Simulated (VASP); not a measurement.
# ZnO (P6_3mc) in VASP: a series of runs, part 2 of 2

VASP 6.6.1. The steps go on from the part before.

### Step 5. Single point, PBE

INCAR

```
SYSTEM = ZnO
PREC = Accurate ; ENCUT = 520
EDIFF = 1E-7 ; ISMEAR = 0
SIGMA = 0.01 ; LREAL = Auto
LASPH = .True. ; NELM = 80
ALGO = Normal ; ISIF = 2
LWAVE = .False. ; LCHARG = .True.
GGA = PE ; LELF = .True.
LVHAR = .True. ; NBANDS = 246
```

KPOINTS

```
regular mesh
0
Gamma
  1 1 1
  0 0 0
```

POSCAR

```
ZnO
1.0
   -3.2793907958      5.6800714764      5.2932332175
   -3.2793907959     -5.6800714763      5.2932332175
    6.5587815918     -0.0000000001      5.2932332175
Zn O
24 24
Direct
    0.3335348034      0.6668681368      0.5002014701
    0.6668681368      0.5002014701      0.3335348034
    0.0002014701      0.8335348034      0.6668681368
    0.1668681368      0.5002014701      0.8335348034
    0.5002014701      0.8335348034      0.1668681368
    0.1668681368      0.0002014701      0.3335348034
    0.5002014701      0.3335348034      0.6668681368
    0.8335348034      0.6668681368      0.0002014701
    0.8335348034      0.1668681368      0.5002014701
    0.3335348034      0.1668681368      0.0002014701
    0.6668681368      0.0002014701      0.8335348034
    0.0002014701      0.3335348034      0.1668681368
    0.3335348034      0.5002014701      0.1668681368
    0.6668681368      0.3335348034      0.0002014701
    0.0002014701      0.6668681368      0.3335348034
    0.1668681368      0.3335348034      0.5002014701
    0.5002014701      0.6668681368      0.8335348034
    0.1668681368      0.8335348034      0.0002014701
    0.5002014701      0.1668681368      0.3335348034
    0.8335348034      0.5002014701      0.6668681368
    0.8335348034      0.0002014701      0.1668681368
    0.3335348034      0.0002014701      0.6668681368
    0.6668681368      0.8335348034      0.5002014701
    0.0002014701      0.1668681368      0.8335348034
    0.4599018632      0.7932351966      0.6265685299
    0.7932351966      0.6265685299      0.4599018632
    0.1265685299      0.9599018632      0.7932351966
    0.2932351966      0.6265685299      0.9599018632
    0.6265685299      0.9599018632      0.2932351966
    0.2932351966      0.1265685299      0.4599018632
    0.6265685299      0.4599018632      0.7932351966
    0.9599018632      0.7932351966      0.1265685299
    0.9599018632      0.2932351966      0.6265685299
    0.4599018632      0.2932351966      0.1265685299
    0.7932351966      0.1265685299      0.9599018632
    0.1265685299      0.4599018632      0.2932351966
    0.4599018632      0.6265685299      0.2932351966
    0.7932351966      0.4599018632      0.1265685299
    0.1265685299      0.7932351966      0.4599018632
    0.2932351966      0.4599018632      0.6265685299
    0.6265685299      0.7932351966      0.9599018632
    0.2932351966      0.9599018632      0.1265685299
    0.6265685299      0.2932351966      0.4599018632
    0.9599018632      0.6265685299      0.7932351966
    0.9599018632      0.1265685299      0.2932351966
    0.4599018632      0.1265685299      0.7932351966
    0.7932351966      0.9599018632      0.6265685299
    0.1265685299      0.2932351966      0.9599018632
```

Potentials or basis: VASP PAW PBE potentials, release 64 (Zn, O).

Run with:

```sh
> cat potpaw_PBE.64/Zn/POTCAR potpaw_PBE.64/O/POTCAR > POTCAR
> mpirun -np 1 vasp_gam > vasp.out
```

OUTCAR:

```text
SYSTEM = ZnO
   PREC = Accurate
   ENCUT = 520
   EDIFF = 1E-7
   ISMEAR = 0
   LREAL = Auto
   LASPH = .True.
   NELM = 80
   ISIF = 2
   GGA = PE

 ion  position               nearest neighbor table
   1  0.334  0.667  0.500-  39 2.00  37 2.00  40 2.00  25 2.01
   2  0.667  0.500  0.334-  43 2.00  38 2.00  37 2.00  26 2.01
   3  0.000  0.834  0.667-  44 2.00  47 2.00  39 2.00  27 2.01
   4  0.167  0.500  0.834-  48 2.00  40 2.00  44 2.00  28 2.01
   5  0.500  0.834  0.167-  37 2.00  42 2.00  41 2.00  29 2.01
   6  0.167  0.000  0.334-  39 2.00  42 2.00  45 2.00  30 2.01
[... 40 lines left out ...]
  47  0.793  0.960  0.627-   3 2.00  11 2.00   9 2.00  23 2.01
  48  0.127  0.293  0.960-   4 2.00  10 2.00  12 2.00  24 2.01

  LATTYP: Found a trigonal (rhomboedric) cell.
 ALAT       =     8.4282817860
 COS(alpha) =     0.0916368598

  Lattice vectors:

 A1 = (  -3.2793907958,   5.6800714764,   5.2932332175)
 A2 = (  -3.2793907959,  -5.6800714763,   5.2932332175)
 A3 = (   6.5587815918,  -0.0000000001,   5.2932332175)

Analysis of symmetry for initial positions (statically):
=====================================================================
 Subroutine PRICEL returns following result:

  LATTYP: Found a hexagonal cell.
 ALAT       =     3.2793907965
 C/A-ratio  =     1.6140904046

  Lattice vectors:

 A1 = (   1.6396953983,   2.8400357387,   0.0000000000)
 A2 = (  -3.2793907956,   0.0000000006,   0.0000000000)
 A3 = (   0.0000000007,   0.0000000011,   5.2932332175)

  12 primitive cells build up your supercell.

 Routine SETGRP: Setting up the symmetry group for a
 trigonal (rhombohedral) supercell.

 Subroutine GETGRP returns: Found  6 space group operations
 (whereof  3 operations were pure point group operations)
 out of a pool of 12 trial point group operations.

The static configuration has the point symmetry C_3 .
 The point group associated with its full space group is C_3v.

Analysis of symmetry for dynamics (positions and initial velocities):
=====================================================================
 Subroutine PRICEL returns following result:

  LATTYP: Found a hexagonal cell.
 ALAT       =     3.2793907965
 C/A-ratio  =     1.6140904046

  Lattice vectors:

 A1 = (   1.6396953983,   2.8400357387,   0.0000000000)
 A2 = (  -3.2793907956,   0.0000000006,   0.0000000000)
 A3 = (   0.0000000007,   0.0000000011,   5.2932332175)

  12 primitive cells build up your supercell.

 Routine SETGRP: Setting up the symmetry group for a
 trigonal (rhombohedral) supercell.

 Subroutine GETGRP returns: Found  6 space group operations
 (whereof  3 operations were pure point group operations)
 out of a pool of 12 trial point group operations.

The dynamic configuration has the point symmetry C_3 .
 The point group associated with its full space group is C_3v.

 Subroutine INISYM returns: Found  6 space group operations
 (whereof  3 operations are pure point group operations),
 and found    12 'primitive' translations

----------------------------------------------------------------------------------------

                                     Primitive cell
[... 43 lines left out ...]
     0.000000000  0.000000000  0.000000000

 Subroutine IBZKPT returns following result:
 ===========================================

 Found      1 irreducible k-points:

 Following reciprocal coordinates:
            Coordinates               Weight
  0.000000  0.000000  0.000000      1.000000
   k-points           NKPTS =      1   k-points in BZ     NKDIM =      1   number of bands    NBANDS=    246
   number of dos      NEDOS =    301   number of ions     NIONS =     48
   total plane-waves  NPLWV = 262144
   dimension x,y,z NGX =    64 NGY =   64 NGZ =   64
   dimension x,y,z NGXF=   128 NGYF=  128 NGZF=  128
   ions per type =              24  24
   NGX,Y,Z   is equivalent  to a cutoff of  12.62, 12.62, 12.62 a.u.
   NGXF,Y,Z  is equivalent  to a cutoff of  25.25, 25.25, 25.25 a.u.
 SYSTEM =  ZnO
   PREC   = accura    normal or accurate (medium, high low for compatibility)
   ISTART =      0    job   : 0-new  1-cont  2-samecut
   ICHARG =      2    charge: 1-file 2-atom 10-const
   ISPIN  =      1    spin polarized calculation?
   LNONCOLLINEAR =      F non collinear calculations
   LSORBIT =      F    spin-orbit coupling
   LASPH  =      T    aspherical Exc in radial PAW
   ENCUT  =  520.0 eV  38.22 Ry    6.18 a.u.  15.67 15.67 15.67*2*pi/ulx,y,z
   NELM   =     80;   NELMIN=  2; NELMDL= -5     # of ELM steps
   EDIFF  = 0.1E-06   stopping-criterion for ELM
   LREAL  =      T    real-space projection
   EDIFFG = 0.1E-05   stopping-criterion for IOM
   NSW    =      0    number of steps for IOM
   IBRION =     -1    ionic relax: 0-MD 1-quasi-New 2-CG
   NFREE  =      0    steps in history (QN), initial steepest desc. (CG)
   ISIF   =      2    stress and relaxation
   ISYM   =      2    0-nonsym 1-usesym 2-fastsym
   POTIM  = 0.5000    time-step for ionic-motion
   TEBEG  =    0.0;   TEEND  =   0.0 temperature during run
   PSTRESS=    0.0 pullay stress
   NELECT =     432.0000    total number of electrons
   NUPDOWN=      -1.0000    fix difference up-down
   EMIN   =  10.00;   EMAX   =-10.00  energy-range for DOS
   EFERMI =   0.00;   METHOD = LEGACY
   ISMEAR =     0;   SIGMA  =   0.01  broadening in eV -4-tet -1-fermi 0-gaus
   EFERMI_NEDOS =   21; number of points for ismear=-14 and -15
   IALGO  =     38    algorithm
   IMIX   =      4    mixing-type and parameters
     AMIX     =   0.40;   BMIX     =  1.00
     AMIX_MAG =   1.60;   BMIX_MAG =  1.00
  volume/ion in A,a.u.               =      12.32        83.17
  Fermi-wavevector in a.u.,A,eV,Ry     =   1.474222  2.785876 29.569971  2.173332
  Thomas-Fermi vector in A             =   2.589020
   LORBIT       =      0    0 simple, 1 ext, 2 COOP (PROOUT), +10 PAW based schemes
   GGA     = PE    functional components
   LHFCALC =     F    Hartree Fock is set to
   AEXX    =    0.0000 exact exchange contribution
   IVDW    =     0    specifies the selected vdW correction
   LEPSILON=     F    determine dielectric tensor
   LRPA    =     F    only Hartree local field effects (RPA)
 non-spin polarized calculation
 Gauss-broadening in eV      SIGMA  =   0.01
  energy-cutoff  :      520.00
  volume of cell :      591.59
 maximum number of plane-waves:      7972
 NGX is ok and might be reduce to    64
   NGX = 31   NGY = 31   NGZ = 31

 number of electron     431.9999980 magnetization

 Free energy of the ion-electron system (eV)
  ---------------------------------------------------
  ext. energy  EPLUGINS =         0.00000000
  ---------------------------------------------------
  free energy    TOTEN  =      -213.48232501 eV

  energy without entropy =     -213.48232501  energy(sigma->0) =     -213.48232501

 E-fermi :   0.9750     XC(G=0): -10.7164

 val. band max:        0.9266142016   @ k =   0.0000   0.0000   0.0000
 cond. band min:       1.6378651971   @ k =   0.0000   0.0000   0.0000
 fundamental gap:      0.7112509954
 Fermi energy:         0.9750070465

 k-point     1 :       0.0000    0.0000    0.0000
  band No.  band energies     occupation
      1     -16.8900      2.00000
      2     -16.4166      2.00000
      3     -16.4166      2.00000
      4     -16.4166      2.00000
      5     -16.4166      2.00000
      6     -16.4166      2.00000
[... 220 lines left out ...]
    227       6.5354      0.00000
    228       6.8742      0.00000
 [bands above 228 left out]

------------------------ aborting loop because EDIFF is reached ----------------------------------------

  FORCE on cell =-STRESS in cart. coord.  units (eV):
  Direction    XX          YY          ZZ          XY          YZ          ZX
  --------------------------------------------------------------------------------------
  -------------------------------------------------------------------------------------
  Total        1.5393685      1.5393685      3.4918399     -0.0000000      0.0000000      0.0000000
  in kB        4.1690195      4.1690195      9.4568315     -0.0000000      0.0000000      0.0000000
  external PRESSURE =       5.9316235 kB  Pullay stress =       0.0000000 kB

 VOLUME and BASIS-vectors are now :
 -----------------------------------------------------------------------------
  energy-cutoff  :      520.00
  volume of cell :      591.59
      direct lattice vectors                 reciprocal lattice vectors
    -3.279390796  5.680071476  5.293233218    -0.050822448  0.088027061  0.062973483
    -3.279390796 -5.680071476  5.293233218    -0.050822448 -0.088027061  0.062973483
     6.558781592 -0.000000000  5.293233218     0.101644895 -0.000000000  0.062973483

 POSITION                                       TOTAL-FORCE (eV/Angst)
 -----------------------------------------------------------------------------------
      0.00000     -1.89336      7.94305         0.000000     -0.000000      0.033597
     -1.63970      0.94668      7.94305         0.000000     -0.000000      0.033597
      1.63970     -4.73339      7.94305         0.000000     -0.000000      0.033597
      3.27939     -1.89336      7.94305         0.000000     -0.000000      0.033597
     -3.27939     -1.89336      7.94305         0.000000     -0.000000      0.033597
      1.63970      0.94668      2.64982         0.000000     -0.000000      0.033597
[... 40 lines left out ...]
     -1.63970     -0.94668     12.59634        -0.000000      0.000000     -0.033597
      4.91909     -0.94668      7.30310        -0.000000      0.000000     -0.033597
 -----------------------------------------------------------------------------------
    total drift:                                0.000003     -0.000013     -0.011068

  FREE ENERGIE OF THE ION-ELECTRON SYSTEM (eV)
  ---------------------------------------------------
  free  energy   TOTEN  =      -213.4823250129 eV

  energy  without entropy=     -213.4823250129  energy(sigma->0) =     -213.48232501
```

Wall time 3.4 min (1 thread of Intel Xeon Platinum 8488C (Sapphire Rapids), shared host); peak memory 0.54 GiB.

What came out:

```
Free energy            : -213.4823 eV
Pressure               : 0.6 GPa
Largest force          : 0.034 eV/Å
Band gap on the k mesh : 0.71 eV
```

Forces on the atoms (eV/Å):
```
Zn   0.000  0.000  0.034
Zn   0.000  0.000  0.034
Zn   0.000  0.000  0.034
Zn   0.000  0.000  0.034
Zn   0.000  0.000  0.034
Zn   0.000  0.000  0.034
Zn   0.000  0.000  0.034
Zn   0.000  0.000  0.034
Zn   0.000  0.000  0.034
Zn   0.000  0.000  0.034
Zn   0.000  0.000  0.034
Zn   0.000  0.000  0.034
Zn   0.000  0.000  0.034
Zn   0.000  0.000  0.034
Zn   0.000  0.000  0.034
Zn   0.000  0.000  0.034
Zn   0.000  0.000  0.034
Zn   0.000  0.000  0.034
Zn   0.000  0.000  0.034
Zn   0.000  0.000  0.034
Zn   0.000  0.000  0.034
Zn   0.000  0.000  0.034
Zn   0.000  0.000  0.034
Zn   0.000  0.000  0.034
O    0.000  0.000 -0.034
O    0.000  0.000 -0.034
O    0.000  0.000 -0.034
O    0.000  0.000 -0.034
O    0.000  0.000 -0.034
O    0.000  0.000 -0.034
O    0.000  0.000 -0.034
O    0.000  0.000 -0.034
O    0.000  0.000 -0.034
O    0.000  0.000 -0.034
O    0.000  0.000 -0.034
O    0.000  0.000 -0.034
O    0.000  0.000 -0.034
O    0.000  0.000 -0.034
O    0.000  0.000 -0.034
O    0.000  0.000 -0.034
O    0.000  0.000 -0.034
O    0.000  0.000 -0.034
O    0.000  0.000 -0.034
O    0.000  0.000 -0.034
O    0.000  0.000 -0.034
O    0.000  0.000 -0.034
O    0.000  0.000 -0.034
O    0.000  0.000 -0.034
```

Stress tensor (GPa, compression positive):
```
0.42 0.00 0.00
0.00 0.42 0.00
0.00 0.00 0.95
```

Caveat: the k points lie up to 0.75 Å⁻¹ apart; semilocal functionals underestimate gaps, and a narrow one can read as zero. A k mesh can miss the band edges.

### Step 6. Overview

| task | cell | k mesh | smearing | gap on the mesh (eV) | pressure (GPa) | largest force (eV/Å) |
| --- | --- | --- | --- | --- | --- | --- |
| relaxation of the atoms | atoms relaxed from a = 3.279, b = 3.279, c = 5.611 Å, angles 90.0, 90.0, 120.0°, 4 atoms, atomic positions A | 12 × 12 × 6 | gaussian 0.02 eV | 0.54 | -6.0 | - |
| relaxation of the atoms | atoms relaxed from a = 3.279, b = 3.279, c = 5.505 Å, angles 90.0, 90.0, 120.0°, 4 atoms, atomic positions B | 12 × 12 × 6 | gaussian 0.02 eV | 0.61 | -3.9 | - |
| single point | a = 3.279, b = 3.279, c = 5.611 Å, angles 90.0, 90.0, 120.0°, 4 atoms, atomic positions C | 12 × 12 × 6 | gaussian 0.02 eV | 0.54 | -6.0 | 0.02 |
| single point | a = 8.428 Å, angles 84.7°, 48 atoms, atomic positions D | 1 × 1 × 1 | gaussian 0.01 eV | 0.71 | 0.6 | 0.03 |

Alike in all rows: level PBE; potentials or basis VASP PAW PBE potentials, release 64 (Zn, O); no spin polarisation; cutoff (eV) 520.

Caveats: some runs use coarse meshes; semilocal functionals underestimate gaps, and a narrow one can read as zero; the stress differs along the axes, from -11 to -4 GPa (at least some runs).

Absolute energies hang on the potentials; compare differences alone.
